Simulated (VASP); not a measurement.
Write the native input for VASP 6.6.1 that does the following.

```
Task                   : single point
Functional             : PBE
Potentials or basis    : VASP PAW PBE potentials, release 64 (Al, Fe, Co)
Cutoff                 : 520 eV
k mesh                 : 12 × 12 × 8
Occupations            : gaussian, width 0.1 eV
Spin                   : no spin polarisation
Dipole correction      : no
Further INCAR settings : ALGO = Fast; EDIFF = 1e-06; NBANDS = 26
```

The structure of Al3FeCo2 lies in POSCAR:

```
Al3FeCo2
1.0
    3.8705577966      0.0000000000      0.0000000000
   -1.9352788983      3.3520013787      0.0000000000
    0.0000000000      0.0000000000      4.7378576911
Al Fe Co
3 1 2
Direct
    0.0000000000      0.0000000000      0.0000000000
    0.6666666667      0.3333333333      0.3343905334
    0.3333333333      0.6666666667      0.6656094666
    0.0000000000      0.0000000000      0.5000000000
    0.3333333333      0.6666666667      0.1650865624
    0.6666666667      0.3333333333      0.8349134376
```

One way to write it, as run:

INCAR

```
SYSTEM = Al3FeCo2
PREC = Accurate
ENCUT = 520
EDIFF = 1E-6
ISMEAR = 0
SIGMA = 0.1
LREAL = .FALSE.
LASPH = .TRUE.
NELM = 100
ALGO = Fast
ISIF = 2
LWAVE = .FALSE.
LCHARG = .FALSE.
GGA = PE
NBANDS = 26
```

KPOINTS

```
regular mesh
0
G
  12 12 8
  0 0 0
```

Potentials or basis: VASP PAW PBE potentials, release 64 (Al, Fe, Co).

Command:

```bash
$ cat potpaw_PBE.64/Al/POTCAR potpaw_PBE.64/Fe/POTCAR potpaw_PBE.64/Co/POTCAR > POTCAR
$ mpirun -np 1 vasp_std > vasp.out
```

Results of the run:

| Item | Value |
| --- | --- |
| Pressure | 30.1 GPa |
| Largest force | 0.014 eV/Å |
| Band gap on the k mesh | zero (an odd number of electrons rules out a gap without spin polarisation) |

Caveat: the cell stands under pressure; the run has no spin polarisation.

Wall time 8 min on 1 thread of Intel Xeon 8259CL (shared host), peak memory 0.34 GiB.
